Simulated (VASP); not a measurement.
Here is a VASP 6.6.1 calculation.

INCAR

```
  PREC = Accurate
  ENCUT = 400
  EDIFF = 1E-6
  ISMEAR = 0
  SIGMA = 0.04
  LREAL = F
  LASPH = T
  NELM = 120
  ALGO = Normal
  ISIF = 2
  LWAVE = F
  LCHARG = F
  LDIPOL = T
  IDIPOL = 3
  DIPOL = 0.5 0.5 0.371
  GGA = PS
  NBANDS = 20
  GGA_COMPAT = F
  NELMDL = -8
```

KPOINTS

```
Automatic mesh
0
Gamma
  12 12 1
```

The input POSCAR:

```
MoS2
1.0
    3.2045816251      0.0000000000      0.0000000000
   -1.6022908126      2.7752490958      0.0000000000
    0.0000000000      0.0000000000     24.5200000000
S Mo
2 1
Direct
    0.6666666667      0.3333333333      0.3079228098
    0.6666666667      0.3333333333      0.4339579057
    0.3333333333      0.6666666667      0.3709630698
```

Potentials or basis: VASP PAW PBE potentials, release 64 (S, Mo_sv).

Launch:

```bash
$ cat potpaw_PBE.64/S/POTCAR potpaw_PBE.64/Mo_sv/POTCAR > POTCAR
$ mpirun -np 1 vasp_std > vasp.out
```

Problem. Estimate the largest force.

Solution. 0.161 eV/Å.

Problem. What does it give for the band gap on the k mesh?

Solution. 1.45 eV (least direct gap 1.59 eV).

Forces on the atoms (eV/Å):
```
S    0.000  0.000  0.161
S    0.000  0.000 -0.145
Mo   0.000  0.000 -0.016
```

Caveat: the PAW data sets were made with another functional, which shifts forces and pressure a little.

Time and hardware: the PBEsol single point behind this (3 atoms in its input) took 77 s (wall time) on one MPI rank of Intel Xeon Platinum 8259CL (Skylake/Cascade Lake). The host was shared, so the time is rough.
